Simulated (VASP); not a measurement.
The system is LiH.

```
Li H
1.0
     0.00000    2.14242    2.14242
     2.14242    0.00000    2.14242
     2.14242    2.14242    0.00000
Li H
1 1
Direct
  0.75000 0.75000 0.75000
  0.50000 0.50000 0.50000
```

The cell was generated, and may not be a known phase.

Base run:

```yaml
Program: VASP 6.6.1
Functional: PBE
Potentials_or_basis: VASP PAW PBE potentials, release 64 (Li_sv, H)
Cutoff: 520 eV
k_mesh: 10 × 10 × 10
Occupations: gaussian, width 0.02 eV
Spin: no spin polarisation
```

Its results: band gap on the k mesh 4.25 eV (least direct gap 5.28 eV).

**Question.** The run is repeated on the same cell with these changes: functional from PBE to r2SCAN. What comes out?

**Answer.** Band gap on the k mesh 4.83 eV (least direct gap 5.86 eV).

A k mesh can miss the band edges.

Wall times with 2 atoms in the input: PBE single point, 8 s; r2SCAN single point, 28 s. They ran on one MPI rank of Intel Xeon Platinum 8375C (Ice Lake). This isn't a like-for-like benchmark. The hosts were shared, so the times are rough.
